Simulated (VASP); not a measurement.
# ScAl (Fm-3m) in VASP: further runs

The runs below take ScAl through single point, with PBE.

All numbers are computed with VASP 6.6.1; they aren't measurements. Logs are shortened: lines on timing, memory, paths and dates and some standing lists are left out, and cuts for length are marked.

### Step 1. The cell of the first run

The structure is cubic, space group Fm-3m (No. 225). Conventional cell: a = 5.657 Å, b = 5.657 Å, c = 5.657 Å, α = 90.00°, β = 90.00°, γ = 90.00°. Sc (site symmetry m-3m) has 6 Al at 2.83 Å within 3.7 Å. Al (site symmetry m-3m) has 6 Sc at 2.83 Å within 3.7 Å.

The cell was generated, and may not be a known phase.

### Step 2. Single point, PBE, collinear spin

Input file INCAR:

```
  PREC = Accurate
  ENCUT = 500
  EDIFF = 1E-6
  ISMEAR = 0
  SIGMA = 0.1
  LREAL = False
  LASPH = True
  NELM = 200
  ALGO = Normal
  ISIF = 2
  LWAVE = False
  LCHARG = True
  ISPIN = 2
  MAGMOM = 1 0
  LORBIT = 11
  LMAXMIX = 4
  GGA = PE
  LELF = True
  LVHAR = True
  NBANDS = 18
  GGA_COMPAT = False
```

Input file KPOINTS:

```
regular mesh
0
Gamma
  6 6 6
```

Input file POSCAR:

```
ScAl
1.0
    0.0000000000      2.8284072482      2.8284072482
    2.8284072482      0.0000000000      2.8284072482
    2.8284072482      2.8284072482      0.0000000000
Sc Al
1 1
Direct
    0.0000000000      0.0000000000      0.0000000000
    0.5000000000      0.5000000000      0.5000000000
```

Potentials or basis: VASP PAW PBE potentials, release 64 (Sc_sv, Al).

Started as:

```
$ cat potpaw_PBE.64/Sc_sv/POTCAR potpaw_PBE.64/Al/POTCAR > POTCAR
$ mpirun -np 1 vasp_std > vasp.out
```

OUTCAR:

```text
PREC = Accurate
   ENCUT = 500
   EDIFF = 1E-6
   ISMEAR = 0
   LREAL = False
   LASPH = True
   NELM = 200
   ISIF = 2
   ISPIN = 2
   LORBIT = 11
   GGA = PE

 ion  position               nearest neighbor table
   1  0.000  0.000  0.000-   2 2.83   2 2.83   2 2.83   2 2.83   2 2.83   2 2.83
   2  0.500  0.500  0.500-   1 2.83   1 2.83   1 2.83   1 2.83   1 2.83   1 2.83

  LATTYP: Found a face centered cubic cell.
 ALAT       =     5.6568144964

  Lattice vectors:

 A1 = (   0.0000000000,   2.8284072482,   2.8284072482)
 A2 = (   2.8284072482,   0.0000000000,   2.8284072482)
 A3 = (   2.8284072482,   2.8284072482,   0.0000000000)

Analysis of symmetry for initial positions (statically):
=====================================================================
 Subroutine PRICEL returns:
 Original cell was already a primitive cell.

 Routine SETGRP: Setting up the symmetry group for a
 face centered cubic supercell.

 Subroutine GETGRP returns: Found 48 space group operations
 (whereof 48 operations were pure point group operations)
 out of a pool of 48 trial point group operations.

The static configuration has the point symmetry O_h .

Analysis of symmetry for dynamics (positions and initial velocities):
=====================================================================
 Subroutine PRICEL returns:
 Original cell was already a primitive cell.

 Routine SETGRP: Setting up the symmetry group for a
 face centered cubic supercell.

 Subroutine GETGRP returns: Found 48 space group operations
 (whereof 48 operations were pure point group operations)
 out of a pool of 48 trial point group operations.

The dynamic configuration has the point symmetry O_h .

Analysis of structural, dynamic, and magnetic symmetry:
=====================================================================
 Subroutine PRICEL returns:
 Original cell was already a primitive cell.

 Routine SETGRP: Setting up the symmetry group for a
 face centered cubic supercell.

 Subroutine GETGRP returns: Found 48 space group operations
 (whereof 48 operations were pure point group operations)
 out of a pool of 48 trial point group operations.

The overall configuration has the point symmetry O_h .

 Subroutine INISYM returns: Found 48 space group operations
 (whereof 48 operations are pure point group operations),
 and found     1 'primitive' translations

----------------------------------------------------------------------------------------

                                     Primitive cell

  volume of cell :      45.2539
[... 105 lines left out ...]
   GGA     = PE    functional components
   LHFCALC =     F    Hartree Fock is set to
   AEXX    =    0.0000 exact exchange contribution
   IVDW    =     0    specifies the selected vdW correction
   LEPSILON=     F    determine dielectric tensor
   LRPA    =     F    only Hartree local field effects (RPA)
 spin polarized calculation
 Gauss-broadening in eV      SIGMA  =   0.10
  energy-cutoff  :      500.00
  volume of cell :       45.25
 maximum number of plane-waves:      1167
 NGX is ok and might be reduce to    30
   NGX = 15   NGY = 15   NGZ = 15

 number of electron      13.9999999 magnetization       0.0040604

 Free energy of the ion-electron system (eV)
  ---------------------------------------------------
  ext. energy  EPLUGINS =         0.00000000
  ---------------------------------------------------
  free energy    TOTEN  =        -9.74431094 eV

  energy without entropy =       -9.72889784  energy(sigma->0) =       -9.73660439

 E-fermi :   4.2345     XC(G=0):  -9.6126

 val. band max:        4.1911269892   @ k =  -0.3333   0.3333   0.1667
 cond. band min:       4.2865040378   @ k =  -0.3333   0.1667   0.0000
 fundamental gap:      0.0953770487
 Fermi energy:         4.2345050458

 spin component 1

 k-point     1 :       0.0000    0.0000    0.0000
  band No.  band energies     occupation
      1     -45.1577      1.00000
      2     -23.7803      1.00000
      3     -23.7803      1.00000
      4     -23.7803      1.00000
      5      -3.0049      1.00000
      6       5.3119      0.00000
[... 312 lines left out ...]
      4     -23.8019      1.00000
      5       0.1620      1.00000
      6       2.5048      1.00000
[... 10 lines left out ...]
     17      16.1183      0.00000
     18      18.3899      0.00000
 Fermi energy:         4.2345050458

 spin component 2

 k-point     1 :       0.0000    0.0000    0.0000
  band No.  band energies     occupation
      1     -45.1562      1.00000
      2     -23.7787      1.00000
      3     -23.7787      1.00000
      4     -23.7787      1.00000
      5      -3.0033      1.00000
      6       5.3130      0.00000
[... 313 lines left out ...]
      5       0.1640      1.00000
      6       2.5061      1.00000
[... 10 lines left out ...]
     17      16.1201      0.00000
     18      18.3914      0.00000

------------------------ aborting loop because EDIFF is reached ----------------------------------------

  FORCE on cell =-STRESS in cart. coord.  units (eV):
  Direction    XX          YY          ZZ          XY          YZ          ZX
  --------------------------------------------------------------------------------------
  -------------------------------------------------------------------------------------
  Total        0.0450272      0.0450272      0.0450272     -0.0000000      0.0000000      0.0000000
  in kB        1.5941522      1.5941522      1.5941522     -0.0000000      0.0000000      0.0000000
  external PRESSURE =       1.5941522 kB  Pullay stress =       0.0000000 kB

 VOLUME and BASIS-vectors are now :
 -----------------------------------------------------------------------------
  energy-cutoff  :      500.00
  volume of cell :       45.25
      direct lattice vectors                 reciprocal lattice vectors
     0.000000000  2.828407248  2.828407248    -0.176777938  0.176777938  0.176777938
     2.828407248  0.000000000  2.828407248     0.176777938 -0.176777938  0.176777938
     2.828407248  2.828407248  0.000000000     0.176777938  0.176777938 -0.176777938

 POSITION                                       TOTAL-FORCE (eV/Angst)
 -----------------------------------------------------------------------------------
      0.00000      0.00000      0.00000         0.000000      0.000000      0.000000
      2.82841      2.82841      2.82841        -0.000000      0.000000      0.000000
 -----------------------------------------------------------------------------------
    total drift:                               -0.000000      0.000000      0.000000

  FREE ENERGIE OF THE ION-ELECTRON SYSTEM (eV)
  ---------------------------------------------------
  free  energy   TOTEN  =        -9.7443109352 eV

  energy  without entropy=       -9.7288978365  energy(sigma->0) =       -9.73660439

 total charge

# of ion       s       p       d       tot
------------------------------------------
    1        2.202   6.112   1.074   9.388
    2        0.504   0.335   0.000   0.839
--------------------------------------------------
tot          2.706   6.448   1.074  10.228

 magnetization (x)

# of ion       s       p       d       tot
------------------------------------------
    1        0.000   0.000   0.002   0.002
    2       -0.000   0.000   0.000   0.000
--------------------------------------------------
tot          0.000   0.000   0.002   0.002
```

stdout:

```text
POSCAR found type information on POSCAR ScAl
 POSCAR found :  2 types and       2 ions
 scaLAPACK will be used
 LDA part: xc-table for (Slater+PW92), standard interpolation
 POSCAR, INCAR and KPOINTS ok, starting setup
 FFT: planning ... GRIDC
 FFT: planning ... GRID_SOFT
 FFT: planning ... GRID
 WAVECAR not read
 entering main loop
```

It took 32 s on 1 thread of Intel Xeon (Emerald Rapids), shared host; peak memory 0.19 GiB.

What came out:

* Free energy: -9.7443 eV
* Pressure: 0.2 GPa
* Band gap on the k mesh: zero (filled and empty bands overlap)
* Net moment: 0.00 μB per cell
* Valence electrons inside the program's atomic spheres: Sc 9.39; Al 0.84

### Step 3. Single point, PBE

This run uses another cell than the first one, of 22.67 Å³/atom.

Input file INCAR:

```
SYSTEM = ScAl
PREC     = Accurate       ! precision mode
ENCUT    = 500            ! plane-wave cutoff, eV
EDIFF    = 1E-6           ! SCF threshold, eV
ISMEAR   = 0              ! smearing method
SIGMA    = 0.1            ! smearing width, eV
LREAL    = .False.        ! projectors in reciprocal space
LASPH    = .True.         ! aspherical terms in the spheres
NELM     = 120            ! most SCF steps
ALGO     = Normal         ! electronic algorithm
ISIF     = 2              ! what is computed and relaxed
LWAVE    = .False.        ! write WAVECAR
LCHARG   = .True.         ! write CHGCAR
GGA      = PE             ! functional
LELF     = .True.         ! ELF
LVHAR    = .True.       
NBANDS   = 14             ! bands
GGA_COMPAT= .False.
```

Input file KPOINTS:

```
Automatic mesh
0
Gamma
  18 18 18
  0 0 0
```

Input file POSCAR:

```
ScAl
1.0
    0.0000000000      2.8303202323      2.8303202323
    2.8303202323      0.0000000000      2.8303202323
    2.8303202323      2.8303202323      0.0000000000
Sc Al
1 1
Direct
    0.0000000000      0.0000000000      0.0000000000
    0.5000000000      0.5000000000      0.5000000000
```

Potentials or basis: VASP PAW PBE potentials, release 64 (Sc_sv, Al).

Started as:

```
$ cat potpaw_PBE.64/Sc_sv/POTCAR potpaw_PBE.64/Al/POTCAR > POTCAR
$ mpirun -np 1 vasp_std > vasp.out
```

Wall time 1.7 min (1 thread of Intel Xeon (Emerald Rapids), shared host); peak memory 0.26 GiB.

The run converged. Its results:

| Item | Value |
| --- | --- |
| Free energy | -9.7425 eV |
| Pressure | 0.0 GPa |
| Band gap on the k mesh | zero (bands 7 and 8 overlap by 1.61 eV) |

Levels at points of the mesh, in eV from the Fermi level:
```csv
k point,band 4,band 5,band 6,band 7,band 8,band 9,band 10,band 11
"(0.00, 0.00, 0.00)",-28.03,-7.28,1.05,1.05,1.05,1.43,1.43,4.35
"(0.50, 0.00, 0.00)",-28.04,-4.41,-3.29,-0.14,-0.14,2.55,2.55,3.06
"(0.50, 0.50, 0.00)",-28.05,-4.41,-2.00,-0.41,1.48,1.48,2.05,2.87
```

### Step 4. Single point, PBE

This run uses another cell than the first one, of 14.28 Å³/atom.

Input file INCAR:

```
PREC = Accurate ; ENCUT = 500
EDIFF = 1E-6 ; ISMEAR = 0
SIGMA = 0.1 ; LREAL = F
LASPH = T ; NELM = 120
ALGO = Normal ; ISIF = 2
LWAVE = F ; LCHARG = F
GGA = PE ; NBANDS = 14
GGA_COMPAT = F
```

Input file KPOINTS:

```
Automatic mesh
0
Gamma
  6 6 6
```

Input file POSCAR:

```
ScAl
1.0
    0.0000000000      2.4260496300      2.4260496300
    2.4260496300      0.0000000000      2.4260496300
    2.4260496300      2.4260496300      0.0000000000
Sc Al
1 1
Direct
    0.0000000000      0.0000000000      0.0000000000
    0.5000000000      0.5000000000      0.5000000000
```

Started as:

```
$ cat potpaw_PBE.64/Sc_sv/POTCAR potpaw_PBE.64/Al/POTCAR > POTCAR
$ mpirun -np 1 vasp_std > vasp.out
```

It took 10 s on 1 thread of Intel Xeon (Emerald Rapids), shared host; peak memory 0.15 GiB.

The run converged. Its results:

* Free energy: -7.6048 eV
* Pressure: 57.6 GPa
* Band gap on the k mesh: zero (bands 7 and 8 overlap by 1.23 eV)

Levels at points of the mesh, in eV from the Fermi level:
| k point | band 5 | band 6 | band 7 | band 8 | band 9 | band 10 |
| --- | --- | --- | --- | --- | --- | --- |
| (0.00, 0.00, 0.00) | -8.81 | 0.88 | 0.88 | 0.88 | 1.81 | 1.81 |
| (0.50, 0.00, 0.00) | -4.38 | -4.12 | -0.34 | -0.34 | 3.91 | 3.91 |
| (0.50, 0.50, 0.00) | -4.99 | -2.06 | -1.69 | 3.00 | 3.02 | 3.02 |

Caveat: the k points lie up to 0.37 Å⁻¹ apart, too coarse for converged energies and pressures of a metal.

### Step 5. Summary

```tsv
spin	cell	k mesh	gap on the mesh (eV)	pressure (GPa)
collinear	a = 4.000 Å, angles 60.0°, 2 atoms	6 × 6 × 6	none	0.2
off	a = 4.003 Å, angles 60.0°, 2 atoms	18 × 18 × 18	none	0.0
off	a = 3.431 Å, angles 60.0°, 2 atoms	6 × 6 × 6	none	57.6
```

Alike in all rows: task single point; level PBE; potentials or basis VASP PAW PBE potentials, release 64 (Sc_sv, Al); cutoff (eV) 500; smearing gaussian 0.1 eV.

Caveats: some runs use coarse meshes.

Absolute energies hang on the potentials; compare differences alone.

The gap in the log of VASP goes by the Fermi energy; the results here count the filled bands.